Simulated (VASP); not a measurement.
# MgO (I4/mmm) in VASP: notebook

The runs below take MgO through single point, relaxation of the atoms, with PBEsol.

All numbers are computed with VASP 6.6.1; they aren't measurements. Logs are shortened: lines on timing, memory, paths and dates and some standing lists are left out, and cuts for length are marked.

### Step 1. The cell of the first run

The structure is tetragonal, space group I4/mmm (No. 139). The conventional cell has a = 2.950 Å, b = 2.950 Å, c = 4.242 Å, α = 90.00°, β = 90.00°, γ = 90.00°. Mg (site symmetry 4/mmm) has 6 O at 2.09 to 2.12 Å within 2.8 Å. Within 2.8 Å of O (site symmetry 4/mmm) lie 6 Mg at 2.09 to 2.12 Å.

### Step 2. Single point, PBEsol

INCAR

```
ALGO = Normal
EDIFF = 1E-6
ENCUT = 600
GGA = PS
GGA_COMPAT = False
ISIF = 2
ISMEAR = 0
LASPH = True
LCHARG = False
LREAL = False
LWAVE = False
NBANDS = 11
NELM = 120
PREC = Accurate
SIGMA = 0.01
```

KPOINTS

```
k-points
0
Gamma
  8 8 8
```

POSCAR

```
MgO
1.0
    0.0000000000      2.0863042966      2.1207675876
    2.0863042966      0.0000000000      2.1207675876
    2.0863042966      2.0863042966      0.0000000000
Mg O
1 1
Direct
    0.0000000000      0.0000000000      0.0000000000
    0.5000000000      0.5000000000      0.5000000000
```

Potentials or basis: VASP PAW PBE potentials, release 64 (Mg, O).

Run with:

```bash
> cat potpaw_PBE.64/Mg/POTCAR potpaw_PBE.64/O/POTCAR > POTCAR
> mpirun -np 1 vasp_std > vasp.out
```

OUTCAR:

```text
EDIFF = 1E-6
   ENCUT = 600
   GGA = PS
   ISIF = 2
   ISMEAR = 0
   LASPH = True
   LREAL = False
   NELM = 120
   PREC = Accurate

 ion  position               nearest neighbor table
   1  0.000  0.000  0.000-   2 2.09   2 2.09   2 2.09   2 2.09   2 2.12   2 2.12
   2  0.500  0.500  0.500-   1 2.09   1 2.09   1 2.09   1 2.09   1 2.12   1 2.12

  LATTYP: Found a body centered tetragonal cell.
 ALAT       =     2.9504798315
 C/A-ratio  =     1.4375747056

  Lattice vectors:

 A1 = (  -2.0863042966,   0.0000000000,   2.1207675876)
 A2 = (   2.0863042966,   0.0000000000,   2.1207675876)
 A3 = (   0.0000000000,   2.0863042966,  -2.1207675876)

Analysis of symmetry for initial positions (statically):
=====================================================================
 Subroutine PRICEL returns:
 Original cell was already a primitive cell.

 Routine SETGRP: Setting up the symmetry group for a
 body centered tetragonal supercell.

 Subroutine GETGRP returns: Found 16 space group operations
 (whereof 16 operations were pure point group operations)
 out of a pool of 16 trial point group operations.

The static configuration has the point symmetry D_4h.

Analysis of symmetry for dynamics (positions and initial velocities):
=====================================================================
 Subroutine PRICEL returns:
 Original cell was already a primitive cell.

 Routine SETGRP: Setting up the symmetry group for a
 body centered tetragonal supercell.

 Subroutine GETGRP returns: Found 16 space group operations
 (whereof 16 operations were pure point group operations)
 out of a pool of 16 trial point group operations.

The dynamic configuration has the point symmetry D_4h.

 Subroutine INISYM returns: Found 16 space group operations
 (whereof 16 operations are pure point group operations),
 and found     1 'primitive' translations

----------------------------------------------------------------------------------------

                                     Primitive cell

  volume of cell :      18.4620

  direct lattice vectors                    reciprocal lattice vectors
     0.000000000  2.086304297  2.120767588    -0.239658232  0.239658232  0.235763694
     2.086304297  0.000000000  2.120767588     0.239658232 -0.239658232  0.235763694
     2.086304297  2.086304297  0.000000000     0.239658232  0.239658232 -0.235763694

  length of vectors
     2.974948870  2.974948870  2.950479831     0.412863968  0.412863968  0.412863968

  position of ions in fractional coordinates (direct lattice)
     0.000000000  0.000000000  0.000000000
     0.500000000  0.500000000  0.500000000

  ion indices of the primitive-cell ions
   primitive index   ion index
                 1           1
                 2           2

----------------------------------------------------------------------------------------

 KPOINTS: k-points

Automatic generation of k-mesh.
 Grid dimensions read from file:
 generate k-points for:    8    8    8

 Generating k-lattice:

  Cartesian coordinates                     Fractional coordinates (reciprocal lattice)
    -0.029957279  0.029957279  0.029470462     0.125000000 -0.000000000  0.000000000
     0.029957279 -0.029957279  0.029470462    -0.000000000  0.125000000  0.000000000
     0.029957279  0.029957279 -0.029470462     0.000000000  0.000000000  0.125000000

  Length of vectors
     0.051607996  0.051607996  0.051607996

  Shift w.r.t. Gamma in fractional coordinates (k-lattice)
     0.000000000  0.000000000  0.000000000

 Subroutine IBZKPT returns following result:
 ===========================================

 Found     59 irreducible k-points:

 Following reciprocal coordinates:
            Coordinates               Weight
  0.000000  0.000000  0.000000      1.000000
  0.125000  0.000000  0.000000      8.000000
  0.250000  0.000000  0.000000      8.000000
  0.375000  0.000000  0.000000      8.000000
  0.500000  0.000000  0.000000      4.000000
  0.125000  0.125000  0.000000      2.000000
[... 16 lines left out ...]
  0.250000  0.000000  0.125000     16.000000
  0.375000 -0.000000  0.125000     16.000000
 [... further k-points ...]
   k-points           NKPTS =     59   k-points in BZ     NKDIM =     59   number of bands    NBANDS=     11
   number of dos      NEDOS =    301   number of ions     NIONS =      2
   total plane-waves  NPLWV =  13824
   dimension x,y,z NGX =    24 NGY =   24 NGZ =   24
   dimension x,y,z NGXF=    48 NGYF=   48 NGZF=   48
   ions per type =               1   1
   NGX,Y,Z   is equivalent  to a cutoff of  13.41, 13.41, 13.52 a.u.
   NGXF,Y,Z  is equivalent  to a cutoff of  26.82, 26.82, 27.05 a.u.
 SYSTEM =  unknown system
   PREC   = accura    normal or accurate (medium, high low for compatibility)
   ISTART =      0    job   : 0-new  1-cont  2-samecut
   ICHARG =      2    charge: 1-file 2-atom 10-const
   ISPIN  =      1    spin polarized calculation?
   LNONCOLLINEAR =      F non collinear calculations
   LSORBIT =      F    spin-orbit coupling
   LASPH  =      T    aspherical Exc in radial PAW
   ENCUT  =  600.0 eV  44.10 Ry    6.64 a.u.   5.94  5.94  5.89*2*pi/ulx,y,z
   NELM   =    120;   NELMIN=  2; NELMDL= -5     # of ELM steps
   EDIFF  = 0.1E-05   stopping-criterion for ELM
   LREAL  =      F    real-space projection
   EDIFFG = 0.1E-04   stopping-criterion for IOM
   NSW    =      0    number of steps for IOM
   IBRION =     -1    ionic relax: 0-MD 1-quasi-New 2-CG
   NFREE  =      0    steps in history (QN), initial steepest desc. (CG)
   ISIF   =      2    stress and relaxation
   ISYM   =      2    0-nonsym 1-usesym 2-fastsym
   POTIM  = 0.5000    time-step for ionic-motion
   TEBEG  =    0.0;   TEEND  =   0.0 temperature during run
   PSTRESS=    0.0 pullay stress
   NELECT =       8.0000    total number of electrons
   NUPDOWN=      -1.0000    fix difference up-down
   EMIN   =  10.00;   EMAX   =-10.00  energy-range for DOS
   EFERMI =   0.00;   METHOD = LEGACY
   ISMEAR =     0;   SIGMA  =   0.01  broadening in eV -4-tet -1-fermi 0-gaus
   EFERMI_NEDOS =   21; number of points for ismear=-14 and -15
   IALGO  =     38    algorithm
   IMIX   =      4    mixing-type and parameters
     AMIX     =   0.40;   BMIX     =  1.00
     AMIX_MAG =   1.60;   BMIX_MAG =  1.00
  volume/ion in A,a.u.               =       9.23        62.29
  Fermi-wavevector in a.u.,A,eV,Ry     =   1.238831  2.341051 20.880889  1.534702
  Thomas-Fermi vector in A             =   2.373340
   LORBIT       =      0    0 simple, 1 ext, 2 COOP (PROOUT), +10 PAW based schemes
   GGA     = PS    functional components
   LHFCALC =     F    Hartree Fock is set to
   AEXX    =    0.0000 exact exchange contribution
   IVDW    =     0    specifies the selected vdW correction
   LEPSILON=     F    determine dielectric tensor
   LRPA    =     F    only Hartree local field effects (RPA)
 non-spin polarized calculation
 Gauss-broadening in eV      SIGMA  =   0.01
  energy-cutoff  :      600.00
  volume of cell :       18.46
 maximum number of plane-waves:       636
   NGX = 11   NGY = 11   NGZ = 11

 number of electron       8.0000004 magnetization

 Free energy of the ion-electron system (eV)
  ---------------------------------------------------
  ext. energy  EPLUGINS =         0.00000000
  ---------------------------------------------------
  free energy    TOTEN  =       -12.51201396 eV

  energy without entropy =      -12.51201396  energy(sigma->0) =      -12.51201396

 E-fermi :   3.2963     XC(G=0): -11.3670

 val. band max:        3.1767801451   @ k =   0.0000   0.0000   0.0000
 cond. band min:       7.9034980814   @ k =   0.0000   0.0000   0.0000
 fundamental gap:      4.7267179363
 Fermi energy:         3.2962585547

 k-point     1 :       0.0000    0.0000    0.0000
  band No.  band energies     occupation
      1     -14.1128      2.00000
      2       3.1430      2.00000
      3       3.1430      2.00000
      4       3.1768      2.00000
      5       7.9035      0.00000
      6      18.7402      0.00000
      7      18.9165      0.00000
      8      18.9165      0.00000
      9      22.7317      0.00000
     10      24.3614      0.00000
     11      24.8980      0.00000

 k-point     2 :       0.1250    0.0000    0.0000
  band No.  band energies     occupation
      1     -13.9430      2.00000
      2       2.1796      2.00000
      3       3.0410      2.00000
      4       3.0537      2.00000
      5       8.8224      0.00000
      6      17.1606      0.00000
      7      19.1581      0.00000
      8      19.2928      0.00000
      9      23.4577      0.00000
     10      23.9077      0.00000
     11      24.9715      0.00000

 k-point     3 :       0.2500    0.0000    0.0000
  band No.  band energies     occupation
      1     -13.5006      2.00000
      2       0.4360      2.00000
      3       2.7961      2.00000
      4       2.8056      2.00000
      5      10.2500      0.00000
      6      15.6438      0.00000
      7      19.6314      0.00000
      8      19.8808      0.00000
      9      23.1511      0.00000
     10      23.4141      0.00000
     11      25.2211      0.00000
[... 267 lines left out ...]
 k-point    23 :       0.2500    0.0000    0.1250
  band No.  band energies     occupation
      1     -13.5380      2.00000
      2       0.8307      2.00000
      3       2.6353      2.00000
      4       2.6713      2.00000
      5      10.4134      0.00000
      6      15.2800      0.00000
      7      19.5555      0.00000
      8      19.8961      0.00000
      9      21.2343      0.00000
     10      24.9641      0.00000
     11      27.2303      0.00000

 k-point    24 :       0.3750   -0.0000    0.1250
  band No.  band energies     occupation
      1     -13.0580      2.00000
      2      -0.5323      2.00000
      3       2.2789      2.00000
      4       2.4266      2.00000
      5      11.4266      0.00000
      6      14.9978      0.00000
      7      18.6366      0.00000
      8      19.9742      0.00000
      9      22.4762      0.00000
     10      25.6158      0.00000
     11      26.7070      0.00000

 [... further k-points ...]

------------------------ aborting loop because EDIFF is reached ----------------------------------------

  FORCE on cell =-STRESS in cart. coord.  units (eV):
  Direction    XX          YY          ZZ          XY          YZ          ZX
  --------------------------------------------------------------------------------------
  -------------------------------------------------------------------------------------
  Total        0.3121933      0.3121933     -0.0920709      0.0000000     -0.0000000      0.0000000
  in kB       27.0929205     27.0929205     -7.9901454      0.0000000     -0.0000000      0.0000000
  external PRESSURE =      15.3985652 kB  Pullay stress =       0.0000000 kB

 VOLUME and BASIS-vectors are now :
 -----------------------------------------------------------------------------
  energy-cutoff  :      600.00
  volume of cell :       18.46
      direct lattice vectors                 reciprocal lattice vectors
     0.000000000  2.086304297  2.120767588    -0.239658232  0.239658232  0.235763694
     2.086304297  0.000000000  2.120767588     0.239658232 -0.239658232  0.235763694
     2.086304297  2.086304297  0.000000000     0.239658232  0.239658232 -0.235763694

 POSITION                                       TOTAL-FORCE (eV/Angst)
 -----------------------------------------------------------------------------------
      0.00000      0.00000      0.00000         0.000000     -0.000000      0.000000
      2.08630      2.08630      2.12077        -0.000000      0.000000     -0.000000
 -----------------------------------------------------------------------------------
    total drift:                               -0.000000     -0.000000      0.000000

  FREE ENERGIE OF THE ION-ELECTRON SYSTEM (eV)
  ---------------------------------------------------
  free  energy   TOTEN  =       -12.5120139610 eV

  energy  without entropy=      -12.5120139610  energy(sigma->0) =      -12.51201396
```

It took 11 s on 1 thread of Intel Xeon (Emerald Rapids), shared host; peak memory 0.15 GiB.

Results:

| Item | Value |
| --- | --- |
| Free energy | -12.5120 eV |
| Pressure | 1.5 GPa |
| Band gap on the k mesh | 4.73 eV |

Levels at points of the mesh, in eV from the valence-band top:
```
           k point  band 1  band 2  band 3  band 4  band 5  band 6  band 7  band 8
(0.00, 0.00, 0.00)  -17.29   -0.03   -0.03    0.00    4.73   15.56   15.74   15.74
(0.50, 0.00, 0.00)  -15.95   -4.76   -0.72   -0.68    7.80   12.61   16.10   16.47
(0.50, 0.50, 0.00)  -15.71   -4.26   -1.36   -1.36    9.03   10.01   12.93   19.13
(0.50, 0.00, 0.50)  -15.66   -4.20   -1.48   -1.38    8.86    9.98   13.15   18.78
```

Caveat: the PAW data sets were made with another functional, which shifts forces and pressure a little.

### Step 3. Relaxation of the atoms, PBEsol (strained cell)

INCAR

```
SYSTEM = MgO
PREC = Accurate ; ENCUT = 520
EDIFF = 1E-7 ; ISMEAR = 0
SIGMA = 0.02 ; LREAL = .FALSE.
LASPH = .TRUE. ; NELM = 120
ALGO = Normal ; ISIF = 2
LWAVE = .FALSE. ; LCHARG = .FALSE.
GGA = PS ; IBRION = 2
NSW = 60 ; EDIFFG = -0.002
GGA_COMPAT = .FALSE. ; NELMIN = 4
```

KPOINTS

```
regular mesh
0
G
  8 8 8
  0 0 0
```

POSCAR is that of step 2.

Potentials or basis: VASP PAW PBE potentials, release 64 (Mg, O).

Run with:

```bash
> cat potpaw_PBE.64/Mg/POTCAR potpaw_PBE.64/O/POTCAR > POTCAR
> mpirun -np 1 vasp_std > vasp.out
```

Wall time 4.7 s (1 thread of Intel Xeon 8481C, shared host); peak memory 0.14 GiB.

The run converged. Its results:

| Property | Result |
| --- | --- |
| Free energy | -12.5090 eV |
| Pressure after relaxing | 1.8 GPa |
| Band gap on the k mesh | 4.73 eV |

Stress tensor (GPa, compression positive):
```
 2.94  0.00  0.00
 0.00  2.94  0.00
 0.00  0.00 -0.58
```

Final structure:
```
Mg O
1.0
     0.00000    2.08630    2.12077
     2.08630    0.00000    2.12077
     2.08630    2.08630    0.00000
Mg O
1 1
Cartesian
  0.0000 0.0000 0.0000
  2.0863 2.0863 2.1208
```

Levels at points of the mesh, in eV from the valence-band top:
```
           k point  band 1  band 2  band 3  band 4  band 5  band 6  band 7  band 8
(0.00, 0.00, 0.00)  -17.29   -0.03   -0.03    0.00    4.73   15.56   15.74   15.74
(0.50, 0.00, 0.00)  -15.94   -4.76   -0.72   -0.68    7.80   12.61   16.10   16.46
(0.50, 0.50, 0.00)  -15.71   -4.26   -1.36   -1.36    9.03   10.00   12.93   19.13
(0.50, 0.00, 0.50)  -15.66   -4.20   -1.48   -1.38    8.86    9.97   13.15   18.78
```

Caveat: the cell differs from its parent crystal (strained cell); the PAW data sets were made with another functional, which shifts forces and pressure a little.

### Step 4. Relaxation of the atoms, PBEsol (strained cell)

INCAR

```
ALGO = Normal
EDIFF = 1E-7
EDIFFG = -0.002
ENCUT = 520
GGA = PS
GGA_COMPAT = False
IBRION = 2
ISIF = 2
ISMEAR = 0
LASPH = True
LCHARG = False
LREAL = False
LWAVE = False
NELM = 120
NELMIN = 4
NSW = 60
PREC = Accurate
SIGMA = 0.02
```

KPOINTS

```
k-points
0
Gamma
  8 8 8
```

POSCAR

```
MgO
1.0
    0.0000000000      2.0863042966      2.1214144486
    2.0863042966      0.0000000000      2.1214144486
    2.0863042966      2.0863042966      0.0000000000
Mg O
1 1
Direct
    0.0000000000      0.0000000000      0.0000000000
    0.5000000000      0.5000000000      0.5000000000
```

Run with:

```bash
> cat potpaw_PBE.64/Mg/POTCAR potpaw_PBE.64/O/POTCAR > POTCAR
> mpirun -np 1 vasp_std > vasp.out
```

It took 7 s on 1 thread of Intel Xeon 8481C, shared host; peak memory 0.14 GiB.

Results (log left out):

| Property | Result |
| --- | --- |
| Free energy | -12.5090 eV |
| Pressure after relaxing | 1.7 GPa |
| Band gap on the k mesh | 4.72 eV |

Stress tensor (GPa, compression positive):
```
 2.91  0.00  0.00
 0.00  2.91  0.00
 0.00  0.00 -0.66
```

Final structure:
```xyz
2
Lattice="0.0000 2.0863 2.1214 2.0863 0.0000 2.1214 2.0863 2.0863 0.0000" Properties=species:S:1:pos:R:3 pbc="T T T"
Mg    0.0000    0.0000    0.0000
O     2.0863    2.0863    2.1214
```

Levels at points of the mesh, in eV from the valence-band top:
```csv
k point,band 2,band 3,band 4,band 5,band 6,band 7
"(0.00, 0.00, 0.00)",-0.03,-0.03,0.00,4.72,15.56,15.74
"(0.50, 0.00, 0.00)",-4.75,-0.72,-0.68,7.79,12.61,16.09
"(0.50, 0.50, 0.00)",-4.26,-1.36,-1.36,9.03,10.00,12.93
"(0.50, 0.00, 0.50)",-4.20,-1.48,-1.38,8.86,9.97,13.15
```

Caveat: the cell differs from its parent crystal (strained cell); the PAW data sets were made with another functional, which shifts forces and pressure a little.
